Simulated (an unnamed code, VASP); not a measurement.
## One calculation of FeCo, two programs

```
CELL_PARAMETERS angstrom
2.68168 0.00000 0.00000
0.00000 2.68168 0.00000
0.00000 0.00000 2.68168
ATOMIC_POSITIONS crystal
Fe 0.50000 0.50000 0.50000
Co 0.00000 0.00000 0.00000
```

Change from the starting cell: species swapped into the ZnAg type (Pm-3m, No. 221).

Alike in both runs: task relaxation of cell and atoms; functional PBE; k mesh 6 × 6 × 6; occupations gaussian, width 0.1 eV; collinear spin.

|  | VASP | unnamed code |
| --- | --- | --- |
| version | VASP 6.6.1 | unnamed code |
| potentials or method | VASP PAW PBE potentials, release 64 (Fe, Co), cutoff 600 eV | scalar-relativistic, plane waves, PAW |
| valence electrons in the cell | 17 | 33 |

|  | VASP | unnamed code | unnamed code less VASP |
| --- | --- | --- | --- |
| gap on the k mesh at the Fermi level, each at its own relaxed structure (eV) | none | none | - |
| net moment per atom (μB) | 2.35 | 2.36 | +0.003 |
| size of the moment on the site where the two differ most (μB) | 1.83 | 1.89 | +0.061 |
| relaxed volume (Å³/atom) | 11.59 | 11.58 | -0.008 |
| relaxed cell length with the largest relative difference (Å) | 2.851 | 2.850 | -0.0006 |

Site moments also hang on the region over which each program counts them. A gap of «none» marks a metal or a gap that the smearing closes. VASP's potentials hold 17 valence electrons a cell and the unnamed code's 33, so a difference there can come from the potentials and not from the codes.

The k mesh is coarse, so the values compare programs but aren't converged. Noted on VASP's run: the volume moved by over 15 %.

How long it took:

- unnamed code: 24 s of wall time on 1 thread of an AMD EPYC (Zen 3), started by `dft run input.yaml --threads 1 --pin off --max-ram 2560MiB --backend cpu --events-out ev --progress --plain --runs-dir out`.

Each time is that of a single run on a host shared with other jobs, which can slow it. The unnamed code's time covers its whole relaxation, of 7 steps. The unnamed code was a development build. These times show the scale of the cost.
